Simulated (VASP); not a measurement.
# Zn4Se (P-43m) in VASP: single point with PBE

Aim: the single point of Zn4Se with PBE.

All numbers are computed with VASP 6.6.1; they aren't measurements. Logs are shortened: lines on timing, memory, paths and dates and some standing lists are left out, and cuts for length are marked.

### 1 The cell of the first run

The structure is cubic, space group P-43m (No. 215). Conventional cell: a = 4.631 Å, b = 4.631 Å, c = 4.631 Å, α = 90.00°, β = 90.00°, γ = 90.00°. Within 3.2 Å of Zn (site symmetry 3m) lie 1 Se at 2.43 Å and 3 Zn at 2.58 Å. Se (site symmetry -43m) has 4 Zn at 2.43 Å within 3.2 Å.

### 2 Single point, PBE

INCAR reads:

```
SYSTEM = Zn4Se
  PREC = Accurate
  ENCUT = 500
  EDIFF = 1E-6
  ISMEAR = 0
  SIGMA = 0.1
  LREAL = .False.
  LASPH = .True.
  NELM = 120
  ALGO = Normal
  ISIF = 2
  LWAVE = .False.
  LCHARG = .True.
  GGA = PE
  LELF = .True.
  LVHAR = .True.
  NBANDS = 35
  GGA_COMPAT = .False.
```

KPOINTS reads:

```
regular mesh
0
Gamma
  8 8 8
  0 0 0
```

POSCAR reads:

```
Zn4Se
1.0
    4.6306940796      0.0000000000      0.0000000000
    0.0000000000      4.6306940796      0.0000000000
    0.0000000000      0.0000000000      4.6306940796
Zn Se
4 1
Direct
    0.3031627456      0.3031627456      0.3031627456
    0.6968372544      0.6968372544      0.3031627456
    0.3031627456      0.6968372544      0.6968372544
    0.6968372544      0.3031627456      0.6968372544
    0.0000000000      0.0000000000      0.0000000000
```

Potentials or basis: VASP PAW PBE potentials, release 64 (Zn, Se).

Launch:

```console
> cat potpaw_PBE.64/Zn/POTCAR potpaw_PBE.64/Se/POTCAR > POTCAR
> mpirun -np 1 vasp_std > vasp.out
```

OUTCAR:

```text
SYSTEM = Zn4Se
   PREC = Accurate
   ENCUT = 500
   EDIFF = 1E-6
   ISMEAR = 0
   LREAL = .False.
   LASPH = .True.
   NELM = 120
   ISIF = 2
   GGA = PE

 ion  position               nearest neighbor table
   1  0.303  0.303  0.303-   5 2.43   3 2.58   4 2.58   2 2.58
   2  0.697  0.697  0.303-   5 2.43   3 2.58   4 2.58   1 2.58
   3  0.303  0.697  0.697-   5 2.43   2 2.58   4 2.58   1 2.58
   4  0.697  0.303  0.697-   5 2.43   2 2.58   3 2.58   1 2.58
   5  0.000  0.000  0.000-   1 2.43   2 2.43   3 2.43   4 2.43

  LATTYP: Found a simple cubic cell.
 ALAT       =     4.6306940796

  Lattice vectors:

 A1 = (   4.6306940796,   0.0000000000,   0.0000000000)
 A2 = (   0.0000000000,   4.6306940796,   0.0000000000)
 A3 = (   0.0000000000,   0.0000000000,   4.6306940796)

Analysis of symmetry for initial positions (statically):
=====================================================================
 Subroutine PRICEL returns:
 Original cell was already a primitive cell.

 Routine SETGRP: Setting up the symmetry group for a
 simple cubic supercell.

 Subroutine GETGRP returns: Found 24 space group operations
 (whereof 24 operations were pure point group operations)
 out of a pool of 48 trial point group operations.

The static configuration has the point symmetry T_d .

Analysis of symmetry for dynamics (positions and initial velocities):
=====================================================================
 Subroutine PRICEL returns:
 Original cell was already a primitive cell.

 Routine SETGRP: Setting up the symmetry group for a
 simple cubic supercell.

 Subroutine GETGRP returns: Found 24 space group operations
 (whereof 24 operations were pure point group operations)
 out of a pool of 48 trial point group operations.

The dynamic configuration has the point symmetry T_d .

 Subroutine INISYM returns: Found 24 space group operations
 (whereof 24 operations are pure point group operations),
 and found     1 'primitive' translations

----------------------------------------------------------------------------------------

                                     Primitive cell

  volume of cell :      99.2975

  direct lattice vectors                    reciprocal lattice vectors
     4.630694080  0.000000000  0.000000000     0.215950348  0.000000000  0.000000000
     0.000000000  4.630694080  0.000000000     0.000000000  0.215950348  0.000000000
     0.000000000  0.000000000  4.630694080     0.000000000  0.000000000  0.215950348

  length of vectors
     4.630694080  4.630694080  4.630694080     0.215950348  0.215950348  0.215950348

  position of ions in fractional coordinates (direct lattice)
     0.303162746  0.303162746  0.303162746
     0.696837254  0.696837254  0.303162746
     0.303162746  0.696837254  0.696837254
     0.696837254  0.303162746  0.696837254
     0.000000000  0.000000000  0.000000000

  ion indices of the primitive-cell ions
   primitive index   ion index
                 1           1
                 2           2
                 3           3
                 4           4
                 5           5

----------------------------------------------------------------------------------------

 KPOINTS: regular mesh

Automatic generation of k-mesh.
 Grid dimensions read from file:
 generate k-points for:    8    8    8

 Generating k-lattice:

  Cartesian coordinates                     Fractional coordinates (reciprocal lattice)
     0.026993794  0.000000000  0.000000000     0.125000000  0.000000000  0.000000000
     0.000000000  0.026993794  0.000000000     0.000000000  0.125000000  0.000000000
     0.000000000  0.000000000  0.026993794     0.000000000  0.000000000  0.125000000

  Length of vectors
     0.026993794  0.026993794  0.026993794

  Shift w.r.t. Gamma in fractional coordinates (k-lattice)
     0.000000000  0.000000000  0.000000000

 Subroutine IBZKPT returns following result:
 ===========================================

 Found     35 irreducible k-points:

 Following reciprocal coordinates:
            Coordinates               Weight
  0.000000  0.000000  0.000000      1.000000
  0.125000  0.000000  0.000000      6.000000
  0.250000  0.000000  0.000000      6.000000
  0.375000  0.000000  0.000000      6.000000
  0.500000  0.000000  0.000000      3.000000
  0.125000  0.125000  0.000000     12.000000
[... 16 lines left out ...]
  0.375000  0.375000  0.125000     24.000000
  0.500000  0.375000  0.125000     24.000000
 [... further k-points ...]
   k-points           NKPTS =     35   k-points in BZ     NKDIM =     35   number of bands    NBANDS=     35
   number of dos      NEDOS =    301   number of ions     NIONS =      5
   total plane-waves  NPLWV =  46656
   dimension x,y,z NGX =    36 NGY =   36 NGZ =   36
   dimension x,y,z NGXF=    72 NGYF=   72 NGZF=   72
   ions per type =               4   1
   NGX,Y,Z   is equivalent  to a cutoff of  12.92, 12.92, 12.92 a.u.
   NGXF,Y,Z  is equivalent  to a cutoff of  25.85, 25.85, 25.85 a.u.
 SYSTEM =  Zn4Se
   PREC   = accura    normal or accurate (medium, high low for compatibility)
   ISTART =      0    job   : 0-new  1-cont  2-samecut
   ICHARG =      2    charge: 1-file 2-atom 10-const
   ISPIN  =      1    spin polarized calculation?
   LNONCOLLINEAR =      F non collinear calculations
   LSORBIT =      F    spin-orbit coupling
   LASPH  =      T    aspherical Exc in radial PAW
   ENCUT  =  500.0 eV  36.75 Ry    6.06 a.u.   8.44  8.44  8.44*2*pi/ulx,y,z
   NELM   =    120;   NELMIN=  2; NELMDL= -5     # of ELM steps
   EDIFF  = 0.1E-05   stopping-criterion for ELM
   LREAL  =      F    real-space projection
   EDIFFG = 0.1E-04   stopping-criterion for IOM
   NSW    =      0    number of steps for IOM
   IBRION =     -1    ionic relax: 0-MD 1-quasi-New 2-CG
   NFREE  =      0    steps in history (QN), initial steepest desc. (CG)
   ISIF   =      2    stress and relaxation
   ISYM   =      2    0-nonsym 1-usesym 2-fastsym
   POTIM  = 0.5000    time-step for ionic-motion
   TEBEG  =    0.0;   TEEND  =   0.0 temperature during run
   PSTRESS=    0.0 pullay stress
   NELECT =      54.0000    total number of electrons
   NUPDOWN=      -1.0000    fix difference up-down
   EMIN   =  10.00;   EMAX   =-10.00  energy-range for DOS
   EFERMI =   0.00;   METHOD = LEGACY
   ISMEAR =     0;   SIGMA  =   0.10  broadening in eV -4-tet -1-fermi 0-gaus
   EFERMI_NEDOS =   21; number of points for ismear=-14 and -15
   IALGO  =     38    algorithm
   IMIX   =      4    mixing-type and parameters
     AMIX     =   0.40;   BMIX     =  1.00
     AMIX_MAG =   1.60;   BMIX_MAG =  1.00
  volume/ion in A,a.u.               =      19.86       134.02
  Fermi-wavevector in a.u.,A,eV,Ry     =   1.336267  2.525179 24.294701  1.785610
  Thomas-Fermi vector in A             =   2.464907
   LORBIT       =      0    0 simple, 1 ext, 2 COOP (PROOUT), +10 PAW based schemes
   GGA     = PE    functional components
   LHFCALC =     F    Hartree Fock is set to
   AEXX    =    0.0000 exact exchange contribution
   IVDW    =     0    specifies the selected vdW correction
   LEPSILON=     F    determine dielectric tensor
   LRPA    =     F    only Hartree local field effects (RPA)
 non-spin polarized calculation
 Gauss-broadening in eV      SIGMA  =   0.10
  energy-cutoff  :      500.00
  volume of cell :       99.30
 maximum number of plane-waves:      2560
 NGX is ok and might be reduce to    36

 number of electron      53.9999952 magnetization

 Free energy of the ion-electron system (eV)
  ---------------------------------------------------
  ext. energy  EPLUGINS =         0.00000000
  ---------------------------------------------------
  free energy    TOTEN  =        -7.55294976 eV

  energy without entropy =       -7.54123109  energy(sigma->0) =       -7.54709042

 E-fermi :   2.3536     XC(G=0): -10.1521

 val. band max:        2.3513282087   @ k =   0.2500   0.1250   0.0000
 cond. band min:       2.3597081447   @ k =   0.1250   0.1250   0.1250
 fundamental gap:      0.0083799360
 Fermi energy:         2.3535537667

 k-point     1 :       0.0000    0.0000    0.0000
  band No.  band energies     occupation
      1     -11.8026      2.00000
      2      -5.5292      2.00000
      3      -5.5292      2.00000
      4      -5.5292      2.00000
      5      -5.4961      2.00000
      6      -5.2813      2.00000
[... 27 lines left out ...]
     34       8.5152      0.00000
     35       8.7377      0.00000

 k-point     2 :       0.1250    0.0000    0.0000
  band No.  band energies     occupation
      1     -11.7805      2.00000
      2      -5.6660      2.00000
      3      -5.5055      2.00000
      4      -5.5055      2.00000
      5      -5.4387      2.00000
      6      -5.2751      2.00000
[... 27 lines left out ...]
     34       7.7516      0.00000
     35       8.5962      0.00000

 k-point     3 :       0.2500    0.0000    0.0000
  band No.  band energies     occupation
      1     -11.7254      2.00000
      2      -5.8981      2.00000
      3      -5.4405      2.00000
      4      -5.4405      2.00000
      5      -5.3821      2.00000
      6      -5.2595      2.00000
[... 27 lines left out ...]
     34       7.2898      0.00000
     35       8.8196      0.00000

 k-point     4 :       0.3750    0.0000    0.0000
  band No.  band energies     occupation
      1     -11.6680      2.00000
      2      -6.1020      2.00000
      3      -5.3556      2.00000
      4      -5.3556      2.00000
      5      -5.3173      2.00000
      6      -5.2451      2.00000
[... 27 lines left out ...]
     34       8.1156      0.00000
     35       8.8817      0.00000

 k-point     5 :       0.5000    0.0000    0.0000
  band No.  band energies     occupation
      1     -11.6435      2.00000
      2      -6.1817      2.00000
      3      -5.3060      2.00000
      4      -5.3060      2.00000
      5      -5.2700      2.00000
      6      -5.2504      2.00000
[... 638 lines left out ...]
 k-point    22 :       0.5000    0.2500    0.1250
  band No.  band energies     occupation
      1     -11.5815      2.00000
      2      -6.0350      2.00000
      3      -5.3186      2.00000
      4      -5.3061      2.00000
      5      -5.2964      2.00000
      6      -5.2075      2.00000
[... 27 lines left out ...]
     34       7.8324      0.00000
     35       8.9083      0.00000

 k-point    23 :       0.3750    0.3750    0.1250
  band No.  band energies     occupation
      1     -11.5629      2.00000
      2      -5.9748      2.00000
      3      -5.3441      2.00000
      4      -5.3217      2.00000
      5      -5.2929      2.00000
      6      -5.1879      2.00000
[... 27 lines left out ...]
     34       8.4852      0.00000
     35       9.3377      0.00000

 k-point    24 :       0.5000    0.3750    0.1250
  band No.  band energies     occupation
      1     -11.5469      2.00000
      2      -5.9633      2.00000
      3      -5.3224      2.00000
      4      -5.3175      2.00000
      5      -5.3001      2.00000
      6      -5.1813      2.00000
[... 27 lines left out ...]
     34       8.5950      0.00000
     35       9.6919      0.00000

 [... further k-points ...]
[... 5 lines left out ...]
  --------------------------------------------------------------------------------------
  -------------------------------------------------------------------------------------
  Total        0.1422747      0.1422747      0.1422747      0.0000000      0.0000000      0.0000000
  in kB        2.2956196      2.2956196      2.2956196      0.0000000      0.0000000      0.0000000
  external PRESSURE =       2.2956196 kB  Pullay stress =       0.0000000 kB

 VOLUME and BASIS-vectors are now :
 -----------------------------------------------------------------------------
  energy-cutoff  :      500.00
  volume of cell :       99.30
      direct lattice vectors                 reciprocal lattice vectors
     4.630694080  0.000000000  0.000000000     0.215950348  0.000000000  0.000000000
     0.000000000  4.630694080  0.000000000     0.000000000  0.215950348  0.000000000
     0.000000000  0.000000000  4.630694080     0.000000000  0.000000000  0.215950348

 POSITION                                       TOTAL-FORCE (eV/Angst)
 -----------------------------------------------------------------------------------
      1.40385      1.40385      1.40385         0.001002      0.001002      0.001002
      3.22684      3.22684      1.40385        -0.001002     -0.001002      0.001002
      1.40385      3.22684      3.22684         0.001002     -0.001002     -0.001002
      3.22684      1.40385      3.22684        -0.001002      0.001002     -0.001002
      0.00000      0.00000      0.00000        -0.000000      0.000000     -0.000000
 -----------------------------------------------------------------------------------
    total drift:                               -0.000000     -0.000000     -0.000000

  FREE ENERGIE OF THE ION-ELECTRON SYSTEM (eV)
  ---------------------------------------------------
  free  energy   TOTEN  =        -7.5529497561 eV

  energy  without entropy=       -7.5412310859  energy(sigma->0) =       -7.54709042
```

It took 1.9 min on 1 thread of Intel Xeon 8481C, shared host; peak memory 0.25 GiB.

What came out:

- Free energy: -7.5529 eV
- Pressure: 0.2 GPa
- Band gap on the k mesh: zero (bands 27 and 28 overlap by 3.64 eV)
